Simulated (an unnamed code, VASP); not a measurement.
# One calculation of In2GaN3, two programs

```
CELL_PARAMETERS angstrom
-1.70094 1.70094 7.30263
1.70094 -1.70094 7.30263
1.70094 1.70094 -7.30263
ATOMIC_POSITIONS crystal
Ga 0.00000 0.00000 0.00000
N 0.42963 0.92963 0.50000
N 0.75000 0.25000 0.50000
N 0.07037 0.57037 0.50000
In 0.33954 0.33954 0.00000
In 0.66046 0.66046 0.00000
```

Alike in both runs: task single point; functional r2SCAN; k mesh 10 × 10 × 10; occupations fermi-dirac, width 0.02 eV; no spin polarisation.

```csv
,VASP,unnamed code
version,VASP 6.6.1,unnamed code
potentials or method,"VASP PAW PBE potentials, release 64 (Ga_d, N, In_d)","plane waves, PAW"
plane-wave cutoff (eV),520,500
valence electrons in the cell,54,54
```

|  | VASP | unnamed code | unnamed code less VASP |
| --- | --- | --- | --- |
| pressure (GPa) | 0.6 | 0.0 | -0.58 |
| rms of the force components (eV/Å) | 0.008 | 0.002 | -0.0060 |

VASP's potentials were made for PBE, not for r2SCAN. The functional is the same, so the differences come from potentials, cutoffs and numerics.

How long it took:

|  | VASP | unnamed code |
| --- | --- | --- |
| wall time | not given | 35 s |
| run on | 1 core | 2 threads |
| processor | Intel Xeon Platinum 8488C (Sapphire Rapids) | Arm Neoverse V2 |
| launch command | `mpirun -np 1 vasp_std > vasp.out` | `dft run input.yaml --threads 2 --pin off --max-ram 3686MiB --backend cpu --events-out ev --progress --plain --runs-dir out` |

Each time is that of a single run on a host shared with other jobs, which can slow it. A time includes anything else that the run computed. The unnamed code was a development build. These times show the scale of the cost.
